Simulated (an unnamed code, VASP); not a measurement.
**Bi2Te3: VASP beside the unnamed code**

```
Bi Te
1.0
     2.19300    1.26613   10.16567
    -2.19300    1.26613   10.16567
     0.00000   -2.53226   10.16567
Bi Te
2 3
Direct
  0.60000 0.60000 0.60000
  0.40000 0.40000 0.40000
  0.79050 0.79050 0.79050
  0.20950 0.20950 0.20950
  0.00000 0.00000 0.00000
```

Alike in both runs: task relaxation of cell and atoms; functional revPBE; dispersion D4; k mesh 7 × 7 × 7; occupations fermi-dirac, width 0.05 eV; no spin polarisation.

|  | VASP | unnamed code |
| --- | --- | --- |
| version | VASP 6.6.1 | unnamed code |
| potentials or method | VASP PAW PBE potentials, release 64 (Bi_d, Te) | unnamed-code PAW |
| plane-wave cutoff (eV) | 600 | 420 |
| valence electrons in the cell | 48 | 78 |

VASP gave:

```
relaxed volume (Å³/atom)                                                      : 33.28
relaxed length of the cell vector where the two differ most in proportion (Å) : 10.365
```

Q: Which values does the unnamed code return?

A: Relaxed volume (Å³/atom): 33.32; relaxed length of the cell vector where the two differ most in proportion (Å): 10.385.

VASP's potentials were made for PBE, not for revPBE. VASP's potentials hold 48 valence electrons a cell and the unnamed code's 78, so a difference there can come from the potentials and not from the codes.

Spin-orbit coupling is off throughout. Noted on the unnamed code's run: the plane-wave basis is chosen anew once the cell has moved, so the energies of steps on either side of that aren't comparable.

Cost of the runs:

- unnamed code: 75 s of wall time on 2 threads of an Intel Xeon at 2.5 GHz (Skylake/Cascade Lake), started by `dft run input.yaml --threads 2 --pin off --max-ram 5632MiB --backend cpu --events-out ev --progress --plain --runs-dir out`.

Each run was timed once on a host shared with other jobs, which can slow it. The unnamed code's time covers its whole relaxation, of 5 steps. The unnamed code was a development build. These times show the scale of the cost.
